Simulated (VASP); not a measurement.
# CoSi2 (Fm-3m) in VASP: further runs

The runs below take CoSi2 through electric field gradients, with r2SCAN.

Everything below comes from runs of VASP 6.6.1. Logs are shortened: lines on timing, memory, paths and dates and some standing lists are left out, and cuts for length are marked.

## 1. The cell of the first run

The structure is cubic, space group Fm-3m (No. 225). Conventional cell: a = 5.315 Å, b = 5.315 Å, c = 5.315 Å, α = 90.00°, β = 90.00°, γ = 90.00°. Within 3.0 Å of Co (site symmetry m-3m) lie 8 Si at 2.30 Å. Within 3.0 Å of Si (site symmetry -43m) lie 4 Co at 2.30 Å and 6 Si at 2.66 Å.

## 2. Electric field gradients, r2SCAN

File POSCAR:

```
CoSi2
1.0
    0.0000000000      2.6573711548      2.6573711548
    2.6573711548      0.0000000000      2.6573711548
    2.6573711548      2.6573711548      0.0000000000
Co Si
1 2
Direct
    0.0000000000      0.0000000000      0.0000000000
    0.2500000000      0.2500000000      0.2500000000
    0.7500000000      0.7500000000      0.7500000000
```

File INCAR.step1:

```
SYSTEM = CoSi2
PREC     = Accurate       ! precision mode
ENCUT    = 520            ! plane-wave cutoff, eV
ISMEAR   = 0              ! smearing method
SIGMA    = 0.05           ! smearing width, eV
LREAL    = .FALSE.        ! projectors in reciprocal space
LASPH    = .TRUE.         ! aspherical terms in the spheres
NELM     = 60             ! most SCF steps
NBANDS   = 16             ! bands
GGA      = PE             ! functional
ALGO     = Normal         ! electronic algorithm
EDIFF    = 1E-4           ! SCF threshold, eV
LWAVE    = .TRUE.         ! write WAVECAR
LCHARG   = .FALSE.        ! write CHGCAR
```

File INCAR.step2:

```
SYSTEM = CoSi2
PREC     = Accurate       ! precision mode
ENCUT    = 520            ! plane-wave cutoff, eV
EDIFF    = 1E-8           ! SCF threshold, eV
ISMEAR   = 0              ! smearing method
SIGMA    = 0.05           ! smearing width, eV
LREAL    = .FALSE.        ! projectors in reciprocal space
LASPH    = .TRUE.         ! aspherical terms in the spheres
NELM     = 60             ! most SCF steps
ALGO     = Normal         ! electronic algorithm
ISIF     = 2              ! what is computed and relaxed
LWAVE    = .FALSE.        ! write WAVECAR
LCHARG   = .FALSE.        ! write CHGCAR
METAGGA  = R2SCAN         ! meta-GGA
LMIXTAU  = .TRUE.       
LEFG     = .TRUE.       
NBANDS   = 16             ! bands
ISTART   = 1
```

File KPOINTS:

```
regular mesh
0
G
  14 14 14
  0 0 0
```

Potentials or basis: VASP PAW PBE potentials, release 64 (Co, Si).

Run with:

```console
cat potpaw_PBE.64/Co/POTCAR potpaw_PBE.64/Si/POTCAR > POTCAR
cp INCAR.step1 INCAR
mpirun -np 1 vasp_std > vasp.out
cp INCAR.step2 INCAR
mpirun -np 1 vasp_std > vasp.out
```

OUTCAR:

```text
SYSTEM = CoSi2
   PREC = Accurate
   ENCUT = 520
   EDIFF = 1E-8
   ISMEAR = 0
   LREAL = .FALSE.
   LASPH = .TRUE.
   NELM = 60
   ISIF = 2
   METAGGA = R2SCAN
   ISTART = 1

 ion  position               nearest neighbor table
   1  0.000  0.000  0.000-   3 2.30   3 2.30   3 2.30   2 2.30   3 2.30   2 2.30   2 2.30   2 2.30

   2  0.250  0.250  0.250-   1 2.30   1 2.30   1 2.30   1 2.30   3 2.66   3 2.66   3 2.66   3 2.66
                             3 2.66   3 2.66
   3  0.750  0.750  0.750-   1 2.30   1 2.30   1 2.30   1 2.30   2 2.66   2 2.66   2 2.66   2 2.66
                             2 2.66   2 2.66

  LATTYP: Found a face centered cubic cell.
 ALAT       =     5.3147423096

  Lattice vectors:

 A1 = (   0.0000000000,   2.6573711548,   2.6573711548)
 A2 = (   2.6573711548,   0.0000000000,   2.6573711548)
 A3 = (   2.6573711548,   2.6573711548,   0.0000000000)

Analysis of symmetry for initial positions (statically):
=====================================================================
 Subroutine PRICEL returns:
 Original cell was already a primitive cell.

 Routine SETGRP: Setting up the symmetry group for a
 face centered cubic supercell.

 Subroutine GETGRP returns: Found 48 space group operations
 (whereof 48 operations were pure point group operations)
 out of a pool of 48 trial point group operations.

The static configuration has the point symmetry O_h .

Analysis of symmetry for dynamics (positions and initial velocities):
=====================================================================
 Subroutine PRICEL returns:
 Original cell was already a primitive cell.

 Routine SETGRP: Setting up the symmetry group for a
 face centered cubic supercell.

 Subroutine GETGRP returns: Found 48 space group operations
 (whereof 48 operations were pure point group operations)
 out of a pool of 48 trial point group operations.

The dynamic configuration has the point symmetry O_h .

 Subroutine INISYM returns: Found 48 space group operations
 (whereof 48 operations are pure point group operations),
 and found     1 'primitive' translations

----------------------------------------------------------------------------------------

                                     Primitive cell

  volume of cell :      37.5307

  direct lattice vectors                    reciprocal lattice vectors
     0.000000000  2.657371155  2.657371155    -0.188155877  0.188155877  0.188155877
     2.657371155  0.000000000  2.657371155     0.188155877 -0.188155877  0.188155877
     2.657371155  2.657371155  0.000000000     0.188155877  0.188155877 -0.188155877

  length of vectors
     3.758090327  3.758090327  3.758090327     0.325895539  0.325895539  0.325895539

  position of ions in fractional coordinates (direct lattice)
     0.000000000  0.000000000  0.000000000
     0.250000000  0.250000000  0.250000000
     0.750000000  0.750000000  0.750000000

  ion indices of the primitive-cell ions
   primitive index   ion index
                 1           1
                 2           2
                 3           3

----------------------------------------------------------------------------------------

 KPOINTS: regular mesh

Automatic generation of k-mesh.
 Grid dimensions read from file:
 generate k-points for:   14   14   14

 Generating k-lattice:

  Cartesian coordinates                     Fractional coordinates (reciprocal lattice)
    -0.013439705  0.013439705  0.013439705     0.071428571  0.000000000  0.000000000
     0.013439705 -0.013439705  0.013439705     0.000000000  0.071428571  0.000000000
     0.013439705  0.013439705 -0.013439705     0.000000000  0.000000000  0.071428571

[... 39 lines left out ...]
   number of dos      NEDOS =    301   number of ions     NIONS =      3
   total plane-waves  NPLWV =  21952
   dimension x,y,z NGX =    28 NGY =   28 NGZ =   28
   dimension x,y,z NGXF=    56 NGYF=   56 NGZF=   56
   ions per type =               1   2
   NGX,Y,Z   is equivalent  to a cutoff of  12.39, 12.39, 12.39 a.u.
   NGXF,Y,Z  is equivalent  to a cutoff of  24.77, 24.77, 24.77 a.u.
 SYSTEM =  CoSi2
   PREC   = accura    normal or accurate (medium, high low for compatibility)
   ISTART =      1    job   : 0-new  1-cont  2-samecut
   ICHARG =      0    charge: 1-file 2-atom 10-const
   ISPIN  =      1    spin polarized calculation?
   LNONCOLLINEAR =      F non collinear calculations
   LSORBIT =      F    spin-orbit coupling
   LASPH  =      T    aspherical Exc in radial PAW
   ENCUT  =  520.0 eV  38.22 Ry    6.18 a.u.   6.99  6.99  6.99*2*pi/ulx,y,z
   NELM   =     60;   NELMIN=  2; NELMDL=  0     # of ELM steps
   EDIFF  = 0.1E-07   stopping-criterion for ELM
   LREAL  =      F    real-space projection
   EDIFFG = 0.1E-06   stopping-criterion for IOM
   NSW    =      0    number of steps for IOM
   IBRION =     -1    ionic relax: 0-MD 1-quasi-New 2-CG
   NFREE  =      0    steps in history (QN), initial steepest desc. (CG)
   ISIF   =      2    stress and relaxation
   ISYM   =      2    0-nonsym 1-usesym 2-fastsym
   POTIM  = 0.5000    time-step for ionic-motion
   TEBEG  =    0.0;   TEEND  =   0.0 temperature during run
   PSTRESS=    0.0 pullay stress
   NELECT =      17.0000    total number of electrons
   NUPDOWN=      -1.0000    fix difference up-down
   EMIN   =  10.00;   EMAX   =-10.00  energy-range for DOS
   EFERMI =   0.00;   METHOD = LEGACY
   ISMEAR =     0;   SIGMA  =   0.05  broadening in eV -4-tet -1-fermi 0-gaus
   EFERMI_NEDOS =   21; number of points for ismear=-14 and -15
   IALGO  =     38    algorithm
   IMIX   =      4    mixing-type and parameters
     AMIX     =   0.40;   BMIX     =  1.00
     AMIX_MAG =   1.60;   BMIX_MAG =  1.00
  volume/ion in A,a.u.               =      12.51        84.42
  Fermi-wavevector in a.u.,A,eV,Ry     =   1.257271  2.375898 21.507145  1.580731
  Thomas-Fermi vector in A             =   2.390938
   LORBIT       =      0    0 simple, 1 ext, 2 COOP (PROOUT), +10 PAW based schemes
   METAGGA = R2SCAN    functional components
   LHFCALC =     F    Hartree Fock is set to
   AEXX    =    0.0000 exact exchange contribution
   IVDW    =     0    specifies the selected vdW correction
   LEPSILON=     F    determine dielectric tensor
   LRPA    =     F    only Hartree local field effects (RPA)
 non-spin polarized calculation
 Gauss-broadening in eV      SIGMA  =   0.05
  energy-cutoff  :      520.00
  volume of cell :       37.53
 maximum number of plane-waves:      1026
   NGX = 13   NGY = 13   NGZ = 13

 number of electron      17.0000004 magnetization

 Free energy of the ion-electron system (eV)
  ---------------------------------------------------
  ext. energy  EPLUGINS =         0.00000000
  ---------------------------------------------------
  free energy    TOTEN  =       -32.00937877 eV

  energy without entropy =      -32.00774495  energy(sigma->0) =      -32.00856186

 E-fermi :  10.3262     XC(G=0): -12.6582

 val. band max:       10.3207206565   @ k =  -0.2857   0.2143   0.0714
 cond. band min:      10.3326291528   @ k =   0.3571   0.0714   0.0000
 fundamental gap:      0.0119084964
 Fermi energy:        10.3262373548

 k-point     1 :       0.0000    0.0000    0.0000
  band No.  band energies     occupation
      1      -3.6589      2.00000
      2       5.9486      2.00000
      3       5.9486      2.00000
      4       5.9486      2.00000
      5       8.2188      2.00000
      6       8.2188      2.00000
[... 433 lines left out ...]
      3       6.0862      2.00000
      4       6.1813      2.00000
      5       7.3542      2.00000
      6       8.4188      2.00000
[... 8 lines left out ...]
     15      19.2153      0.00000
     16      19.5685      0.00000

 [... further k-points ...]

------------------------ aborting loop because EDIFF is reached ----------------------------------------

  FORCE on cell =-STRESS in cart. coord.  units (eV):
  Direction    XX          YY          ZZ          XY          YZ          ZX
  --------------------------------------------------------------------------------------
  -------------------------------------------------------------------------------------
  Total       -0.0168562     -0.0168562     -0.0168562      0.0000000      0.0000000     -0.0000000
  in kB       -0.7195855     -0.7195855     -0.7195855      0.0000000      0.0000000     -0.0000000
  external PRESSURE =      -0.7195855 kB  Pullay stress =       0.0000000 kB

 VOLUME and BASIS-vectors are now :
 -----------------------------------------------------------------------------
  energy-cutoff  :      520.00
  volume of cell :       37.53
      direct lattice vectors                 reciprocal lattice vectors
     0.000000000  2.657371155  2.657371155    -0.188155877  0.188155877  0.188155877
     2.657371155  0.000000000  2.657371155     0.188155877 -0.188155877  0.188155877
     2.657371155  2.657371155  0.000000000     0.188155877  0.188155877 -0.188155877

 POSITION                                       TOTAL-FORCE (eV/Angst)
 -----------------------------------------------------------------------------------
      0.00000      0.00000      0.00000         0.000000      0.000000      0.000000
      1.32869      1.32869      1.32869         0.000000      0.000000     -0.000000
      3.98606      3.98606      3.98606        -0.000000     -0.000000      0.000000
 -----------------------------------------------------------------------------------
    total drift:                               -0.000000     -0.000000      0.000000

  FREE ENERGIE OF THE ION-ELECTRON SYSTEM (eV)
  ---------------------------------------------------
  free  energy   TOTEN  =       -32.0093787651 eV

  energy  without entropy=      -32.0077449525  energy(sigma->0) =      -32.00856186

 Electric field gradients (V/A^2)
---------------------------------------------------------------------
 ion       V_xx      V_yy      V_zz      V_xy      V_xz      V_yz
---------------------------------------------------------------------
   1      -0.000    -0.000    -0.000    -0.002    -0.002    -0.002
   2      -0.000    -0.000     0.000    -0.000    -0.000    -0.000
   3      -0.000    -0.000     0.000    -0.000    -0.000    -0.000
---------------------------------------------------------------------

 Electric field gradients after diagonalization (V/A^2)
 (convention: |V_zz| > |V_xx| > |V_yy|)
----------------------------------------------------------------------
 ion       V_xx      V_yy      V_zz     asymmetry (V_yy - V_xx)/ V_zz
----------------------------------------------------------------------
   1       0.002     0.002    -0.004       0.000
   2       0.000     0.000    -0.000       0.000
   3       0.000     0.000    -0.000       0.000
----------------------------------------------------------------------

           NMR quadrupolar parameters

 Cq : quadrupolar parameter    Cq=e*Q*V_zz/h
 eta: asymmetry parameters     (V_yy - V_xx)/ V_zz
 Q  : nuclear electric quadrupole moment in mb (millibarn)
----------------------------------------------------------------------
 ion       Cq(MHz)       eta       Q (mb)
----------------------------------------------------------------------
   1      -0.000       0.000       1.000
   2      -0.000       0.000       1.000
   3      -0.000       0.000       1.000
----------------------------------------------------------------------
```

Run time: 3.1 min. Hardware: 1 thread of AMD EPYC 9R45 (Zen 5), shared host; peak memory 0.17 GiB.

Results:

```yaml
Free_energy: -32.0094 eV
Pressure: -0.1 GPa
Band_gap_on_the_k_mesh: zero (an odd number of electrons rules out a gap without spin polarisation)
Largest_electric_field_gradient_by_atom: under 0.05 V/Å² on every atom
```

Levels at points of the mesh, in eV from the Fermi level:
| k point | band 5 | band 6 | band 7 | band 8 | band 9 | band 10 | band 11 | band 12 | band 13 | band 14 |
| --- | --- | --- | --- | --- | --- | --- | --- | --- | --- | --- |
| (0.00, 0.00, 0.00) | -2.11 | -2.11 | 1.49 | 3.59 | 3.59 | 3.59 | 3.71 | 3.71 | 3.71 | 6.24 |
| (0.50, 0.00, 0.00) | -2.27 | -1.76 | -1.76 | -0.57 | -0.57 | 3.23 | 3.68 | 3.68 | 4.98 | 11.06 |
| (0.50, 0.50, 0.00) | -3.98 | -2.09 | -2.04 | -2.04 | -1.47 | 1.89 | 3.17 | 8.99 | 10.54 | 10.54 |

Caveat: the PAW data sets were made with another functional, which shifts forces and pressure a little; an odd number of electrons without spin polarisation forces a metal; a magnetic or distorted state may lie lower. Spin polarisation is off, so any magnetic state and its effect on volume and gap are missing.

## 3. Electric field gradients, r2SCAN

This run uses another cell than the first one, of 12.80 Å³/atom.

File POSCAR:

```
CoSi2
1.0
    0.0000000000      2.6780000000      2.6780000000
    2.6780000000      0.0000000000      2.6780000000
    2.6780000000      2.6780000000      0.0000000000
Co Si
1 2
Direct
    0.0000000000      0.0000000000      0.0000000000
    0.2500000000      0.2500000000      0.2500000000
    0.7500000000      0.7500000000      0.7500000000
```

File INCAR.step1:

```
ALGO = Normal
EDIFF = 1E-4
ENCUT = 520
GGA = PE
ISMEAR = 0
LASPH = True
LCHARG = False
LREAL = False
LWAVE = True
NBANDS = 16
NELM = 80
PREC = Accurate
SIGMA = 0.05
```

File INCAR.step2:

```
ALGO = Normal
EDIFF = 1E-8
ENCUT = 520
ISIF = 2
ISMEAR = 0
ISTART = 1
LASPH = True
LCHARG = False
LEFG = True
LMIXTAU = True
LREAL = False
LWAVE = False
METAGGA = R2SCAN
NBANDS = 16
NELM = 80
PREC = Accurate
SIGMA = 0.05
```

File KPOINTS:

```
k-points
0
Gamma
  14 14 14
```

Potentials or basis: VASP PAW PBE potentials, release 64 (Co, Si).

Run with:

```console
cat potpaw_PBE.64/Co/POTCAR potpaw_PBE.64/Si/POTCAR > POTCAR
cp INCAR.step1 INCAR
mpirun -np 1 vasp_std > vasp.out
cp INCAR.step2 INCAR
mpirun -np 1 vasp_std > vasp.out
```

OUTCAR:

```text
EDIFF = 1E-8
   ENCUT = 520
   ISIF = 2
   ISMEAR = 0
   ISTART = 1
   LASPH = True
   LREAL = False
   METAGGA = R2SCAN
   NELM = 80
   PREC = Accurate

 ion  position               nearest neighbor table
   1  0.000  0.000  0.000-   3 2.32   2 2.32   3 2.32   2 2.32   3 2.32   3 2.32   2 2.32   2 2.32

   2  0.250  0.250  0.250-   1 2.32   1 2.32   1 2.32   1 2.32   3 2.68   3 2.68   3 2.68   3 2.68
                             3 2.68   3 2.68
   3  0.750  0.750  0.750-   1 2.32   1 2.32   1 2.32   1 2.32   2 2.68   2 2.68   2 2.68   2 2.68
[... 684 lines left out ...]

 Electric field gradients (V/A^2)
---------------------------------------------------------------------
 ion       V_xx      V_yy      V_zz      V_xy      V_xz      V_yz
---------------------------------------------------------------------
   1      -0.000     0.000    -0.000    -0.002    -0.002    -0.002
   2      -0.000    -0.000    -0.000    -0.000    -0.000    -0.000
   3      -0.000    -0.000    -0.000    -0.000    -0.000    -0.000
---------------------------------------------------------------------

 Electric field gradients after diagonalization (V/A^2)
 (convention: |V_zz| > |V_xx| > |V_yy|)
----------------------------------------------------------------------
 ion       V_xx      V_yy      V_zz     asymmetry (V_yy - V_xx)/ V_zz
----------------------------------------------------------------------
   1       0.002     0.002    -0.003       0.000
   2       0.000     0.000    -0.000       0.000
   3       0.000     0.000    -0.000       0.000
----------------------------------------------------------------------

           NMR quadrupolar parameters

 Cq : quadrupolar parameter    Cq=e*Q*V_zz/h
 eta: asymmetry parameters     (V_yy - V_xx)/ V_zz
 Q  : nuclear electric quadrupole moment in mb (millibarn)
----------------------------------------------------------------------
 ion       Cq(MHz)       eta       Q (mb)
----------------------------------------------------------------------
   1      -0.000       0.000       1.000
   2      -0.000       0.000       1.000
   3      -0.000       0.000       1.000
----------------------------------------------------------------------
```

OUTCAR.step1:

```text
EDIFF = 1E-4
   ENCUT = 520
   GGA = PE
   ISMEAR = 0
[... 684 lines left out ...]
      0.00000      0.00000      0.00000         0.000000      0.000000      0.000000
      1.33900      1.33900      1.33900        -0.000000     -0.000000     -0.000000
      4.01700      4.01700      4.01700         0.000000     -0.000000     -0.000000
 -----------------------------------------------------------------------------------
    total drift:                               -0.000000     -0.000000      0.000000

  FREE ENERGIE OF THE ION-ELECTRON SYSTEM (eV)
  ---------------------------------------------------
  free  energy   TOTEN  =       -19.2952412842 eV

  energy  without entropy=      -19.2935114674  energy(sigma->0) =      -19.29437638
```

Wall time 3 min (1 thread of AMD EPYC 9R45 (Zen 5), shared host); peak memory 0.18 GiB.

What came out:

```yaml
Free_energy: -31.9967 eV
Pressure: -4.4 GPa
Band_gap_on_the_k_mesh: zero (an odd number of electrons rules out a gap without spin polarisation)
Largest_electric_field_gradient_by_atom: under 0.05 V/Å² on every atom
```

Caveat: the cell stands under tension; the PAW data sets were made with another functional, which shifts forces and pressure a little; an odd number of electrons without spin polarisation forces a metal; a magnetic or distorted state may lie lower. Spin polarisation is off, so any magnetic state and its effect on volume and gap are missing.
